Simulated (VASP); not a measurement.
# V (Im-3m) in VASP: further runs

The runs below take V through single point, with PBE.

Everything below comes from runs of VASP 6.6.1. Logs are shortened: lines on timing, memory, paths and dates and some standing lists are left out, and cuts for length are marked.

### Step 1. The cell of the first run

Symmetry: Im-3m, No. 229, cubic system. The conventional cell has a = 3.029 Å, b = 3.029 Å, c = 3.029 Å, α = 90.00°, β = 90.00°, γ = 90.00°. V (site symmetry m-3m) has 14 V at 2.62 to 3.03 Å within 3.5 Å.

### Step 2. Single point, PBE, collinear spin, ferromagnetic start

INCAR reads:

```
SYSTEM = V
ALGO = Normal
EDIFF = 1E-6
ENCUT = 500
GGA = PE
GGA_COMPAT = .FALSE.
ISIF = 2
ISMEAR = -1
ISPIN = 2
LASPH = .TRUE.
LCHARG = .TRUE.
LELF = .TRUE.
LMAXMIX = 4
LORBIT = 11
LREAL = .FALSE.
LVHAR = .TRUE.
LWAVE = .FALSE.
MAGMOM = 1
NBANDS = 16
NELM = 200
PREC = Accurate
SIGMA = 0.1
```

KPOINTS reads:

```
k-points
0
G
  8 8 8
  0 0 0
```

POSCAR reads:

```
V
1.0
   -1.5143500000      1.5143500000      1.5143500000
    1.5143500000     -1.5143500000      1.5143500000
    1.5143500000      1.5143500000     -1.5143500000
V
1
Direct
    0.0000000000      0.0000000000      0.0000000000
```

Potentials or basis: VASP PAW PBE potentials, release 64 (V_sv).

Run with:

```console
cat potpaw_PBE.64/V_sv/POTCAR > POTCAR
mpirun -np 1 vasp_std > vasp.out
```

OUTCAR:

```text
SYSTEM = V
   EDIFF = 1E-6
   ENCUT = 500
   GGA = PE
   ISIF = 2
   ISMEAR = -1
   ISPIN = 2
   LASPH = .TRUE.
   LORBIT = 11
   LREAL = .FALSE.
   NELM = 200
   PREC = Accurate

 ion  position               nearest neighbor table
   1  0.000  0.000  0.000-

  LATTYP: Found a body centered cubic cell.
 ALAT       =     3.0287000000

  Lattice vectors:

 A1 = (  -1.5143500000,   1.5143500000,   1.5143500000)
 A2 = (   1.5143500000,  -1.5143500000,   1.5143500000)
 A3 = (   1.5143500000,   1.5143500000,  -1.5143500000)

Analysis of symmetry for initial positions (statically):
=====================================================================
 Subroutine PRICEL returns:
 Original cell was already a primitive cell.

 Routine SETGRP: Setting up the symmetry group for a
 body centered cubic supercell.

 Subroutine GETGRP returns: Found 48 space group operations
 (whereof 48 operations were pure point group operations)
 out of a pool of 48 trial point group operations.

The static configuration has the point symmetry O_h .

Analysis of symmetry for dynamics (positions and initial velocities):
=====================================================================
 Subroutine PRICEL returns:
 Original cell was already a primitive cell.

 Routine SETGRP: Setting up the symmetry group for a
 body centered cubic supercell.

 Subroutine GETGRP returns: Found 48 space group operations
 (whereof 48 operations were pure point group operations)
 out of a pool of 48 trial point group operations.

The dynamic configuration has the point symmetry O_h .

Analysis of structural, dynamic, and magnetic symmetry:
=====================================================================
 Subroutine PRICEL returns:
 Original cell was already a primitive cell.

 Routine SETGRP: Setting up the symmetry group for a
 body centered cubic supercell.

 Subroutine GETGRP returns: Found 48 space group operations
 (whereof 48 operations were pure point group operations)
 out of a pool of 48 trial point group operations.

The overall configuration has the point symmetry O_h .

 Subroutine INISYM returns: Found 48 space group operations
 (whereof 48 operations are pure point group operations),
 and found     1 'primitive' translations

----------------------------------------------------------------------------------------

                                     Primitive cell

  volume of cell :      13.8912

  direct lattice vectors                    reciprocal lattice vectors
    -1.514350000  1.514350000  1.514350000     0.000000000  0.330174662  0.330174662
     1.514350000 -1.514350000  1.514350000     0.330174662  0.000000000  0.330174662
     1.514350000  1.514350000 -1.514350000     0.330174662  0.330174662  0.000000000

  length of vectors
     2.622931140  2.622931140  2.622931140     0.466937486  0.466937486  0.466937486

  position of ions in fractional coordinates (direct lattice)
     0.000000000  0.000000000  0.000000000

  ion indices of the primitive-cell ions
   primitive index   ion index
                 1           1

----------------------------------------------------------------------------------------

 KPOINTS: k-points

Automatic generation of k-mesh.
 Grid dimensions read from file:
 generate k-points for:    8    8    8

 Generating k-lattice:

  Cartesian coordinates                     Fractional coordinates (reciprocal lattice)
     0.000000000  0.041271833  0.041271833     0.125000000  0.000000000  0.000000000
     0.041271833  0.000000000  0.041271833     0.000000000  0.125000000  0.000000000
     0.041271833  0.041271833  0.000000000     0.000000000  0.000000000  0.125000000

  Length of vectors
     0.058367186  0.058367186  0.058367186

  Shift w.r.t. Gamma in fractional coordinates (k-lattice)
     0.000000000  0.000000000  0.000000000

 Subroutine IBZKPT returns following result:
 ===========================================

 Found     29 irreducible k-points:

 Following reciprocal coordinates:
            Coordinates               Weight
  0.000000  0.000000  0.000000      1.000000
  0.125000  0.000000  0.000000     12.000000
  0.250000  0.000000  0.000000     12.000000
  0.375000  0.000000  0.000000     12.000000
  0.500000  0.000000  0.000000      6.000000
  0.125000  0.125000  0.000000     24.000000
[... 16 lines left out ...]
 -0.250000  0.250000  0.250000      6.000000
 -0.375000  0.375000  0.250000     24.000000
 [... further k-points ...]
   k-points           NKPTS =     29   k-points in BZ     NKDIM =     29   number of bands    NBANDS=     16
   number of dos      NEDOS =    301   number of ions     NIONS =      1
   total plane-waves  NPLWV =   8000
   dimension x,y,z NGX =    20 NGY =   20 NGZ =   20
   dimension x,y,z NGXF=    40 NGYF=   40 NGZF=   40
   ions per type =               1
   NGX,Y,Z   is equivalent  to a cutoff of  12.68, 12.68, 12.68 a.u.
   NGXF,Y,Z  is equivalent  to a cutoff of  25.35, 25.35, 25.35 a.u.
 SYSTEM =  V
   PREC   = accura    normal or accurate (medium, high low for compatibility)
   ISTART =      0    job   : 0-new  1-cont  2-samecut
   ICHARG =      2    charge: 1-file 2-atom 10-const
   ISPIN  =      2    spin polarized calculation?
   LNONCOLLINEAR =      F non collinear calculations
   LSORBIT =      F    spin-orbit coupling
   LASPH  =      T    aspherical Exc in radial PAW
   ENCUT  =  500.0 eV  36.75 Ry    6.06 a.u.   4.78  4.78  4.78*2*pi/ulx,y,z
   NELM   =    200;   NELMIN=  2; NELMDL= -5     # of ELM steps
   EDIFF  = 0.1E-05   stopping-criterion for ELM
   LREAL  =      F    real-space projection
   EDIFFG = 0.1E-04   stopping-criterion for IOM
   NSW    =      0    number of steps for IOM
   IBRION =     -1    ionic relax: 0-MD 1-quasi-New 2-CG
   NFREE  =      0    steps in history (QN), initial steepest desc. (CG)
   ISIF   =      2    stress and relaxation
   ISYM   =      2    0-nonsym 1-usesym 2-fastsym
   POTIM  = 0.5000    time-step for ionic-motion
   TEBEG  =    0.0;   TEEND  =   0.0 temperature during run
   PSTRESS=    0.0 pullay stress
   NELECT =      13.0000    total number of electrons
   NUPDOWN=      -1.0000    fix difference up-down
   EMIN   =  10.00;   EMAX   =-10.00  energy-range for DOS
   EFERMI =   0.00;   METHOD = LEGACY
   ISMEAR =    -1;   SIGMA  =   0.10  broadening in eV -4-tet -1-fermi 0-gaus
   EFERMI_NEDOS =   21; number of points for ismear=-14 and -15
   IALGO  =     38    algorithm
   IMIX   =      4    mixing-type and parameters
     AMIX     =   0.40;   BMIX     =  1.00
     AMIX_MAG =   1.60;   BMIX_MAG =  1.00
  volume/ion in A,a.u.               =      13.89        93.74
  Fermi-wavevector in a.u.,A,eV,Ry     =   1.601313  3.026044 34.888125  2.564205
  Thomas-Fermi vector in A             =   2.698311
   LORBIT       =     11    0 simple, 1 ext, 2 COOP (PROOUT), +10 PAW based schemes
   GGA     = PE    functional components
   LHFCALC =     F    Hartree Fock is set to
   AEXX    =    0.0000 exact exchange contribution
   IVDW    =     0    specifies the selected vdW correction
   LEPSILON=     F    determine dielectric tensor
   LRPA    =     F    only Hartree local field effects (RPA)
 spin polarized calculation
  energy-cutoff  :      500.00
  volume of cell :       13.89
 maximum number of plane-waves:       370
   NGX =  9   NGY =  9   NGZ =  9

 number of electron      12.9999997 magnetization      -0.0038053

 number of electron      12.9999997 magnetization       0.0001886

 Free energy of the ion-electron system (eV)
  ---------------------------------------------------
  ext. energy  EPLUGINS =         0.00000000
  ---------------------------------------------------
  free energy    TOTEN  =        -9.02425488 eV

  energy without entropy =       -8.96959655  energy(sigma->0) =       -8.99692571

 E-fermi :   9.3713     XC(G=0): -12.7334

 val. band max:        9.3495993154   @ k =   0.5000   0.5000   0.1250
 cond. band min:       9.3752834000   @ k =  -0.2500   0.2500   0.1250
 fundamental gap:      0.0256840846
 Fermi energy:         9.3712870425

 spin component 1

 k-point     1 :       0.0000    0.0000    0.0000
  band No.  band energies     occupation
      1     -54.3874      1.00000
      2     -27.7375      1.00000
      3     -27.7375      1.00000
      4     -27.7375      1.00000
      5       2.8120      1.00000
      6       9.7609      0.01991
[... 8 lines left out ...]
     15      36.3545      0.00000
     16      40.3858      0.00000

 k-point     2 :       0.1250    0.0000    0.0000
  band No.  band energies     occupation
      1     -54.3620      1.00000
      2     -27.8615      1.00000
      3     -27.7757      1.00000
      4     -27.7382      1.00000
      5       3.4112      1.00000
      6       9.5172      0.18859
[... 8 lines left out ...]
     15      36.6193      0.00000
     16      36.7116      0.00000

 k-point     3 :       0.2500    0.0000    0.0000
  band No.  band energies     occupation
      1     -54.3004      1.00000
      2     -28.1544      1.00000
      3     -27.8671      1.00000
      4     -27.7402      1.00000
      5       4.9189      1.00000
      6       8.9713      0.98200
[... 8 lines left out ...]
     15      35.1918      0.00000
     16      36.1476      0.00000

 k-point     4 :       0.3750    0.0000    0.0000
  band No.  band energies     occupation
      1     -54.2381      1.00000
      2     -28.4388      1.00000
      3     -27.9573      1.00000
      4     -27.7422      1.00000
      5       6.1170      1.00000
      6       8.4750      0.99987
[... 8 lines left out ...]
     15      35.1323      0.00000
     16      38.7186      0.00000
[... 324 lines left out ...]
 k-point    22 :       0.2500    0.2500    0.2500
  band No.  band energies     occupation
      1     -54.1986      1.00000
      2     -28.1416      1.00000
      3     -28.1416      1.00000
      4     -28.1416      1.00000
      5       8.2597      0.99999
      6       8.2597      0.99999
[... 8 lines left out ...]
     15      41.7063      0.00000
     16      41.7063      0.00000

 k-point    23 :      -0.2500    0.2500    0.2500
  band No.  band energies     occupation
      1     -54.2264      1.00000
      2     -28.1705      1.00000
      3     -28.0089      1.00000
      4     -28.0089      1.00000
      5       6.4439      1.00000
      6       8.8404      0.99508
[... 8 lines left out ...]
     15      39.2675      0.00000
     16      39.2675      0.00000

 k-point    24 :      -0.3750    0.3750    0.2500
  band No.  band energies     occupation
      1     -54.1737      1.00000
      2     -28.3403      1.00000
      3     -28.1074      1.00000
      4     -28.0333      1.00000
      5       7.1730      1.00000
      6       7.9462      1.00000
[... 8 lines left out ...]
     15      38.2636      0.00000
     16      38.4954      0.00000

 [... further k-points ...]

 spin component 2

 k-point     1 :       0.0000    0.0000    0.0000
  band No.  band energies     occupation
      1     -54.3872      1.00000
      2     -27.7373      1.00000
      3     -27.7373      1.00000
      4     -27.7373      1.00000
      5       2.8121      1.00000
      6       9.7611      0.01988
[... 8 lines left out ...]
     15      36.3546      0.00000
     16      40.3861      0.00000

 k-point     2 :       0.1250    0.0000    0.0000
  band No.  band energies     occupation
      1     -54.3618      1.00000
      2     -27.8613      1.00000
      3     -27.7755      1.00000
      4     -27.7380      1.00000
      5       3.4114      1.00000
      6       9.5174      0.18829
[... 8 lines left out ...]
     15      36.6195      0.00000
     16      36.7117      0.00000

 k-point     3 :       0.2500    0.0000    0.0000
  band No.  band energies     occupation
      1     -54.3002      1.00000
      2     -28.1543      1.00000
      3     -27.8669      1.00000
      4     -27.7400      1.00000
      5       4.9190      1.00000
      6       8.9715      0.98197
[... 8 lines left out ...]
     15      35.1919      0.00000
     16      36.1477      0.00000

 k-point     4 :       0.3750    0.0000    0.0000
  band No.  band energies     occupation
      1     -54.2379      1.00000
      2     -28.4386      1.00000
      3     -27.9571      1.00000
      4     -27.7420      1.00000
      5       6.1171      1.00000
      6       8.4752      0.99987
[... 8 lines left out ...]
     15      35.1325      0.00000
     16      38.7188      0.00000
[... 324 lines left out ...]
 k-point    22 :       0.2500    0.2500    0.2500
  band No.  band energies     occupation
      1     -54.1984      1.00000
      2     -28.1414      1.00000
      3     -28.1414      1.00000
      4     -28.1414      1.00000
      5       8.2599      0.99999
      6       8.2599      0.99999
[... 8 lines left out ...]
     15      41.7064      0.00000
     16      41.7064      0.00000

 k-point    23 :      -0.2500    0.2500    0.2500
  band No.  band energies     occupation
      1     -54.2262      1.00000
      2     -28.1703      1.00000
      3     -28.0087      1.00000
      4     -28.0087      1.00000
      5       6.4440      1.00000
      6       8.8404      0.99508
[... 8 lines left out ...]
     15      39.2676      0.00000
     16      39.2676      0.00000

 k-point    24 :      -0.3750    0.3750    0.2500
  band No.  band energies     occupation
      1     -54.1735      1.00000
      2     -28.3401      1.00000
      3     -28.1072      1.00000
      4     -28.0331      1.00000
      5       7.1731      1.00000
      6       7.9462      1.00000
[... 8 lines left out ...]
     15      38.2636      0.00000
     16      38.4956      0.00000

 [... further k-points ...]
[... 5 lines left out ...]
  --------------------------------------------------------------------------------------
  -------------------------------------------------------------------------------------
  Total       -0.5090125     -0.5090125     -0.5090125      0.0000000      0.0000000     -0.0000000
  in kB      -58.7084052    -58.7084052    -58.7084052      0.0000000      0.0000000     -0.0000000
  external PRESSURE =     -58.7084052 kB  Pullay stress =       0.0000000 kB

 VOLUME and BASIS-vectors are now :
 -----------------------------------------------------------------------------
  energy-cutoff  :      500.00
  volume of cell :       13.89
      direct lattice vectors                 reciprocal lattice vectors
    -1.514350000  1.514350000  1.514350000     0.000000000  0.330174662  0.330174662
     1.514350000 -1.514350000  1.514350000     0.330174662  0.000000000  0.330174662
     1.514350000  1.514350000 -1.514350000     0.330174662  0.330174662  0.000000000

 POSITION                                       TOTAL-FORCE (eV/Angst)
 -----------------------------------------------------------------------------------
      0.00000      0.00000      0.00000        -0.000000     -0.000000      0.000000
 -----------------------------------------------------------------------------------
    total drift:                                0.000000     -0.000000      0.000000

  FREE ENERGIE OF THE ION-ELECTRON SYSTEM (eV)
  ---------------------------------------------------
  free  energy   TOTEN  =        -9.0242548773 eV

  energy  without entropy=       -8.9695965479  energy(sigma->0) =       -8.99692571

 total charge

# of ion       s       p       d       tot
------------------------------------------
    1        2.332   6.205   3.069  11.607

 magnetization (x)

# of ion       s       p       d       tot
------------------------------------------
    1        0.000   0.000   0.000   0.000
```

Wall time 30 s (1 thread of Intel Xeon 8481C, shared host); peak memory 0.13 GiB.

Results:

```
Free energy                                           : -9.0243 eV
Pressure                                              : -5.9 GPa
Net moment                                            : 0.00 μB per cell
Valence electrons inside the program's atomic spheres : V 11.61
```

Caveat: the k points lie up to 0.37 Å⁻¹ apart; the moments typed at the start vanished in this run.

### Step 3. Single point, PBE, collinear spin, ferromagnetic start

INCAR reads:

```
PREC = Accurate
ENCUT = 500
EDIFF = 1E-6
ISMEAR = -1
SIGMA = 0.1
LREAL = False
LASPH = True
NELM = 200
ALGO = Normal
ISIF = 2
LWAVE = False
LCHARG = False
ISPIN = 2
MAGMOM = 1
LORBIT = 11
LMAXMIX = 4
GGA = PE
NBANDS = 16
GGA_COMPAT = False
```

KPOINTS reads:

```
Automatic mesh
0
Gamma
  8 8 8
```

POSCAR is that of step 2.

Potentials or basis: VASP PAW PBE potentials, release 64 (V_sv).

Run with:

```console
cat potpaw_PBE.64/V_sv/POTCAR > POTCAR
mpirun -np 1 vasp_std > vasp.out
```

Run time: 13 s. Hardware: 1 thread of Intel Xeon 8481C, shared host; peak memory 0.13 GiB.

Results (log left out):

```yaml
Free_energy: -9.0243 eV
Pressure: -5.9 GPa
Net_moment: 0.00 μB per cell
Valence_electrons_inside_the_program's_atomic_spheres: V 11.61
```

Levels at points of the mesh, in eV from the Fermi level:
Spin up:
```tsv
k point	band 4	band 5	band 6	band 7	band 8	band 9
(0.00, 0.00, 0.00)	-37.11	-6.56	0.39	0.39	0.39	2.33
(0.50, 0.00, 0.00)	-37.11	-3.10	-1.09	1.49	2.32	2.67
(0.50, 0.50, 0.50)	-37.67	-2.88	-2.88	3.57	3.57	3.57
```
Spin down:
```
           k point  band 3  band 4  band 5  band 6  band 7  band 8  band 9  band 10
(0.00, 0.00, 0.00)  -37.11  -37.11   -6.56    0.39    0.39    0.39    2.33     2.33
(0.50, 0.00, 0.00)  -37.37  -37.11   -3.10   -1.09    1.49    2.32    2.67     3.94
(0.50, 0.50, 0.50)  -37.67  -37.67   -2.88   -2.88    3.57    3.57    3.57     9.88
```

Caveat: the k points lie up to 0.37 Å⁻¹ apart; the moments typed at the start vanished in this run.
